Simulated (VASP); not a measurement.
# Cr2O3 (Eskolaite) (R-3c) in VASP: single point with PBE

Aim: the single point of Cr2O3 (Eskolaite) with PBE.

Program: VASP 6.6.1. These are calculated values, not measurements. Logs are shortened: lines on timing, memory, paths and dates and some standing lists are left out, and cuts for length are marked.

## Step 1: The cell of the first run

The structure is trigonal, space group R-3c (No. 167). The conventional cell has a = 4.957 Å, b = 4.957 Å, c = 13.592 Å, α = 90.00°, β = 90.00°, γ = 120.00°. Cr (site symmetry 3) has 6 O at 1.96 to 2.01 Å within 2.6 Å. O (site symmetry 2) has 4 Cr at 1.96 to 2.01 Å within 2.6 Å.

## Step 2: Single point, PBE

INCAR reads:

```
PREC = Accurate
ENCUT = 520
EDIFF = 1E-6
ISMEAR = -1
SIGMA = 0.05
LREAL = False
LASPH = True
NELM = 100
ALGO = Normal
ISIF = 2
LWAVE = False
LCHARG = False
GGA = PE
NBANDS = 53
```

KPOINTS reads:

```
Automatic mesh
0
Gamma
  5 5 5
```

POSCAR reads:

```
Cr2O3
1.0
    2.4785000000      1.4309626400      4.5307666700
   -2.4785000000      1.4309626400      4.5307666700
    0.0000000000     -2.8619252800      4.5307666700
Cr O
4 6
Direct
    0.3474800000      0.3474800000      0.3474800000
    0.1525200000      0.1525200000      0.1525200000
    0.6525200000      0.6525200000      0.6525200000
    0.8474800000      0.8474800000      0.8474800000
    0.5558000000      0.9442000000      0.2500000000
    0.2500000000      0.5558000000      0.9442000000
    0.9442000000      0.2500000000      0.5558000000
    0.4442000000      0.0558000000      0.7500000000
    0.7500000000      0.4442000000      0.0558000000
    0.0558000000      0.7500000000      0.4442000000
```

Potentials or basis: VASP PAW PBE potentials, release 64 (Cr_pv, O).

Launch:

```sh
cat potpaw_PBE.64/Cr_pv/POTCAR potpaw_PBE.64/O/POTCAR > POTCAR
mpirun -np 1 vasp_std > vasp.out
```

OUTCAR:

```text
PREC = Accurate
   ENCUT = 520
   EDIFF = 1E-6
   ISMEAR = -1
   LREAL = False
   LASPH = True
   NELM = 100
   ISIF = 2
   GGA = PE

 ion  position               nearest neighbor table
   1  0.347  0.347  0.347-   9 1.96   8 1.96  10 1.96   6 2.01   7 2.01   5 2.01   2 2.65   3 2.89
                             3 2.89   3 2.89
   2  0.153  0.153  0.153-  10 1.96   8 1.96   9 1.96   7 2.01   6 2.01   5 2.01   1 2.65   4 2.89
                             4 2.89   4 2.89
   3  0.653  0.653  0.653-   6 1.96   5 1.96   7 1.96   9 2.01  10 2.01   8 2.01   4 2.65   1 2.89
                             1 2.89   1 2.89
   4  0.847  0.847  0.847-   7 1.96   5 1.96   6 1.96  10 2.01   9 2.01   8 2.01   3 2.65   2 2.89
                             2 2.89   2 2.89
   5  0.556  0.944  0.250-   3 1.96   4 1.96   1 2.01   2 2.01
   6  0.250  0.556  0.944-   3 1.96   4 1.96   1 2.01   2 2.01
   7  0.944  0.250  0.556-   4 1.96   3 1.96   2 2.01   1 2.01
   8  0.444  0.056  0.750-   1 1.96   2 1.96   3 2.01   4 2.01
   9  0.750  0.444  0.056-   1 1.96   2 1.96   3 2.01   4 2.01
  10  0.056  0.750  0.444-   2 1.96   1 1.96   4 2.01   3 2.01

  LATTYP: Found a trigonal (rhomboedric) cell.
 ALAT       =     5.3589609949
 COS(alpha) =     0.5721942188

  Lattice vectors:

 A1 = (   2.4785000000,   1.4309626400,   4.5307666700)
 A2 = (  -2.4785000000,   1.4309626400,   4.5307666700)
 A3 = (   0.0000000000,  -2.8619252800,   4.5307666700)

Analysis of symmetry for initial positions (statically):
=====================================================================
 Subroutine PRICEL returns:
 Original cell was already a primitive cell.

 Routine SETGRP: Setting up the symmetry group for a
 trigonal (rhombohedral) supercell.

 Subroutine GETGRP returns: Found 12 space group operations
 (whereof  6 operations were pure point group operations)
 out of a pool of 12 trial point group operations.

The static configuration has the point symmetry S_6 .
 The point group associated with its full space group is D_3d.

Analysis of symmetry for dynamics (positions and initial velocities):
=====================================================================
 Subroutine PRICEL returns:
 Original cell was already a primitive cell.

 Routine SETGRP: Setting up the symmetry group for a
 trigonal (rhombohedral) supercell.

 Subroutine GETGRP returns: Found 12 space group operations
 (whereof  6 operations were pure point group operations)
 out of a pool of 12 trial point group operations.

The dynamic configuration has the point symmetry S_6 .
 The point group associated with its full space group is D_3d.

 Subroutine INISYM returns: Found 12 space group operations
 (whereof  6 operations are pure point group operations),
 and found     1 'primitive' translations

----------------------------------------------------------------------------------------

                                     Primitive cell

  volume of cell :      96.4140

  direct lattice vectors                    reciprocal lattice vectors
     2.478500000  1.430962640  4.530766670     0.201734920  0.116471711  0.073571066
    -2.478500000  1.430962640  4.530766670    -0.201734920  0.116471711  0.073571066
     0.000000000 -2.861925280  4.530766670     0.000000000 -0.232943421  0.073571066

  length of vectors
     5.358960995  5.358960995  5.358960993     0.244285364  0.244285364  0.244285365

  position of ions in fractional coordinates (direct lattice)
     0.347480000  0.347480000  0.347480000
     0.152520000  0.152520000  0.152520000
     0.652520000  0.652520000  0.652520000
     0.847480000  0.847480000  0.847480000
     0.555800000  0.944200000  0.250000000
     0.250000000  0.555800000  0.944200000
     0.944200000  0.250000000  0.555800000
     0.444200000  0.055800000  0.750000000
     0.750000000  0.444200000  0.055800000
     0.055800000  0.750000000  0.444200000

  ion indices of the primitive-cell ions
   primitive index   ion index
                 1           1
                 2           2
                 3           3
                 4           4
                 5           5
                 6           6
                 7           7
                 8           8
                 9           9
                10          10

----------------------------------------------------------------------------------------

 KPOINTS: Automatic mesh

Automatic generation of k-mesh.
 Grid dimensions read from file:
 generate k-points for:    5    5    5

 Generating k-lattice:

  Cartesian coordinates                     Fractional coordinates (reciprocal lattice)
     0.040346984  0.023294342  0.014714213     0.200000000 -0.000000000  0.000000000
    -0.040346984  0.023294342  0.014714213    -0.000000000  0.200000000  0.000000000
     0.000000000 -0.046588684  0.014714213     0.000000000  0.000000000  0.200000000

  Length of vectors
     0.048857073  0.048857073  0.048857073

  Shift w.r.t. Gamma in fractional coordinates (k-lattice)
     0.000000000  0.000000000  0.000000000

 Subroutine IBZKPT returns following result:
 ===========================================

 Found     19 irreducible k-points:

 Following reciprocal coordinates:
            Coordinates               Weight
  0.000000  0.000000  0.000000      1.000000
  0.200000  0.000000  0.000000      6.000000
  0.400000  0.000000  0.000000      6.000000
  0.200000  0.200000  0.000000      6.000000
  0.400000  0.200000  0.000000     12.000000
 -0.400000  0.200000 -0.000000     12.000000
[... 11 lines left out ...]
  0.400000  0.400000  0.400000      2.000000
 -0.400000  0.400000  0.400000      6.000000
   k-points           NKPTS =     19   k-points in BZ     NKDIM =     19   number of bands    NBANDS=     53
   number of dos      NEDOS =    301   number of ions     NIONS =     10
   total plane-waves  NPLWV =  64000
   dimension x,y,z NGX =    40 NGY =   40 NGZ =   40
   dimension x,y,z NGXF=    80 NGYF=   80 NGZF=   80
   ions per type =               4   6
   NGX,Y,Z   is equivalent  to a cutoff of  12.41, 12.41, 12.41 a.u.
   NGXF,Y,Z  is equivalent  to a cutoff of  24.82, 24.82, 24.82 a.u.
 SYSTEM =  unknown system
   PREC   = accura    normal or accurate (medium, high low for compatibility)
   ISTART =      0    job   : 0-new  1-cont  2-samecut
   ICHARG =      2    charge: 1-file 2-atom 10-const
   ISPIN  =      1    spin polarized calculation?
   LNONCOLLINEAR =      F non collinear calculations
   LSORBIT =      F    spin-orbit coupling
   LASPH  =      T    aspherical Exc in radial PAW
   ENCUT  =  520.0 eV  38.22 Ry    6.18 a.u.   9.96  9.96  9.96*2*pi/ulx,y,z
   NELM   =    100;   NELMIN=  2; NELMDL= -5     # of ELM steps
   EDIFF  = 0.1E-05   stopping-criterion for ELM
   LREAL  =      F    real-space projection
   EDIFFG = 0.1E-04   stopping-criterion for IOM
   NSW    =      0    number of steps for IOM
   IBRION =     -1    ionic relax: 0-MD 1-quasi-New 2-CG
   NFREE  =      0    steps in history (QN), initial steepest desc. (CG)
   ISIF   =      2    stress and relaxation
   ISYM   =      2    0-nonsym 1-usesym 2-fastsym
   POTIM  = 0.5000    time-step for ionic-motion
   TEBEG  =    0.0;   TEEND  =   0.0 temperature during run
   PSTRESS=    0.0 pullay stress
   NELECT =      84.0000    total number of electrons
   NUPDOWN=      -1.0000    fix difference up-down
   EMIN   =  10.00;   EMAX   =-10.00  energy-range for DOS
   EFERMI =   0.00;   METHOD = LEGACY
   ISMEAR =    -1;   SIGMA  =   0.05  broadening in eV -4-tet -1-fermi 0-gaus
   EFERMI_NEDOS =   21; number of points for ismear=-14 and -15
   IALGO  =     38    algorithm
   IMIX   =      4    mixing-type and parameters
     AMIX     =   0.40;   BMIX     =  1.00
     AMIX_MAG =   1.60;   BMIX_MAG =  1.00
  volume/ion in A,a.u.               =       9.64        65.06
  Fermi-wavevector in a.u.,A,eV,Ry     =   1.563584  2.954745 33.263452  2.444795
  Thomas-Fermi vector in A             =   2.666334
   LORBIT       =      0    0 simple, 1 ext, 2 COOP (PROOUT), +10 PAW based schemes
   GGA     = PE    functional components
   LHFCALC =     F    Hartree Fock is set to
   AEXX    =    0.0000 exact exchange contribution
   IVDW    =     0    specifies the selected vdW correction
   LEPSILON=     F    determine dielectric tensor
   LRPA    =     F    only Hartree local field effects (RPA)
 non-spin polarized calculation
  energy-cutoff  :      520.00
  volume of cell :       96.41
 maximum number of plane-waves:      2624
   NGX = 19   NGY = 19   NGZ = 19

 number of electron      83.9999994 magnetization

 Free energy of the ion-electron system (eV)
  ---------------------------------------------------
  ext. energy  EPLUGINS =         0.00000000
  ---------------------------------------------------
  free energy    TOTEN  =       -83.49591660 eV

  energy without entropy =      -83.37292347  energy(sigma->0) =      -83.43442004

 E-fermi :   7.5941     XC(G=0): -12.1823

 val. band max:        7.5907729484   @ k =   0.4000   0.2000   0.0000
 cond. band min:       7.6182851654   @ k =   0.2000   0.2000   0.0000
 fundamental gap:      0.0275122170
 Fermi energy:         7.5940670076

 k-point     1 :       0.0000    0.0000    0.0000
  band No.  band energies     occupation
      1     -36.4872      2.00000
      2     -36.4330      2.00000
      3     -36.3519      2.00000
      4     -36.3519      2.00000
      5     -36.3207      2.00000
      6     -36.3207      2.00000
[... 45 lines left out ...]
     52       9.2482      0.00000
     53      10.7225      0.00000

 k-point     2 :       0.2000    0.0000    0.0000
  band No.  band energies     occupation
      1     -36.4818      2.00000
      2     -36.4369      2.00000
      3     -36.3516      2.00000
      4     -36.3473      2.00000
      5     -36.3274      2.00000
      6     -36.3106      2.00000
[... 45 lines left out ...]
     52       9.5087      0.00000
     53      10.5252      0.00000
[... 894 lines left out ...]
     52       9.7237      0.00000
     53      10.2237      0.00000

 k-point    19 :      -0.4000    0.4000    0.4000
  band No.  band energies     occupation
      1     -36.4524      2.00000
      2     -36.4487      2.00000
      3     -36.3572      2.00000
      4     -36.3486      2.00000
      5     -36.3266      2.00000
      6     -36.3137      2.00000
[... 45 lines left out ...]
     52       9.9046      0.00000
     53      10.0315      0.00000

------------------------ aborting loop because EDIFF is reached ----------------------------------------

  FORCE on cell =-STRESS in cart. coord.  units (eV):
  Direction    XX          YY          ZZ          XY          YZ          ZX
  --------------------------------------------------------------------------------------
  -------------------------------------------------------------------------------------
  Total       -7.9785926     -7.9785926     -0.7765516     -0.0000000     -0.0000000      0.0000000
  in kB     -132.5857065   -132.5857061    -12.9044860     -0.0000000     -0.0000000      0.0000000
  external PRESSURE =     -92.6919662 kB  Pullay stress =       0.0000000 kB

 VOLUME and BASIS-vectors are now :
 -----------------------------------------------------------------------------
  energy-cutoff  :      520.00
  volume of cell :       96.41
      direct lattice vectors                 reciprocal lattice vectors
     2.478500000  1.430962640  4.530766670     0.201734920  0.116471711  0.073571066
    -2.478500000  1.430962640  4.530766670    -0.201734920  0.116471711  0.073571066
     0.000000000 -2.861925280  4.530766670     0.000000000 -0.232943421  0.073571066

 POSITION                                       TOTAL-FORCE (eV/Angst)
 -----------------------------------------------------------------------------------
      0.00000      0.00000      4.72305        -0.000000      0.000000     -0.726758
      0.00000      0.00000      2.07310        -0.000000      0.000000      0.726758
      0.00000      0.00000      8.86925        -0.000000      0.000000      0.726758
      0.00000      0.00000     11.51920        -0.000000      0.000000     -0.726758
     -0.96265      1.43096      7.92884         1.238971      0.000000      0.000000
     -0.75793     -1.54916      7.92884        -0.619486      1.072981     -0.000000
      1.72057      0.11820      7.92884        -0.619486     -1.072981     -0.000000
      0.96265     -1.43096      5.66346        -1.238971      0.000000     -0.000000
      0.75793      1.54916      5.66346         0.619486     -1.072981     -0.000000
     -1.72057     -0.11820      5.66346         0.619486      1.072981     -0.000000
 -----------------------------------------------------------------------------------
    total drift:                               -0.000000     -0.000000     -0.000000

  FREE ENERGIE OF THE ION-ELECTRON SYSTEM (eV)
  ---------------------------------------------------
  free  energy   TOTEN  =       -83.4959166046 eV

  energy  without entropy=      -83.3729234679  energy(sigma->0) =      -83.43442004
```

Wall time 2.1 min (1 thread of Intel Xeon Platinum 8259CL at 2.50GHz (Skylake/Cascade Lake), shared host); peak memory 0.26 GiB.

What came out:

```
Free energy            : -83.4959 eV
Pressure               : -9.3 GPa
Largest force          : 1.239 eV/Å
Band gap on the k mesh : zero (band 42 reaches 7.64 eV, above the bottom of band 43 at 7.35 eV)
```

Forces in eV/Å, atoms in the order of the input:
```
Cr   0.000  0.000 -0.727
Cr   0.000  0.000  0.727
Cr   0.000  0.000  0.727
Cr   0.000  0.000 -0.727
O    1.239  0.000  0.000
O   -0.619  1.073  0.000
O   -0.619 -1.073  0.000
O   -1.239  0.000  0.000
O    0.619 -1.073  0.000
O    0.619  1.073  0.000
```

Stress tensor (GPa, compression positive):
```
-13.26   0.00   0.00
  0.00 -13.26   0.00
  0.00   0.00  -1.29
```

Levels at points of the mesh, in eV from the Fermi level:
```csv
k point,band 38,band 39,band 40,band 41,band 42,band 43,band 44,band 45,band 46,band 47
"(0.00, 0.00, 0.00)",-0.74,-0.74,-0.30,-0.30,-0.24,-0.24,-0.24,0.52,0.52,0.56
```

Caveat: the run has no spin polarisation; semilocal functionals often make such compounds metallic where correlation or magnetic order opens a gap, which also shifts bond lengths; forces of over 1 eV/Å act on the atoms, so gaps and moduli don't describe the material at rest. Spin polarisation is off, so any magnetic state and its effect on volume and gap are missing.
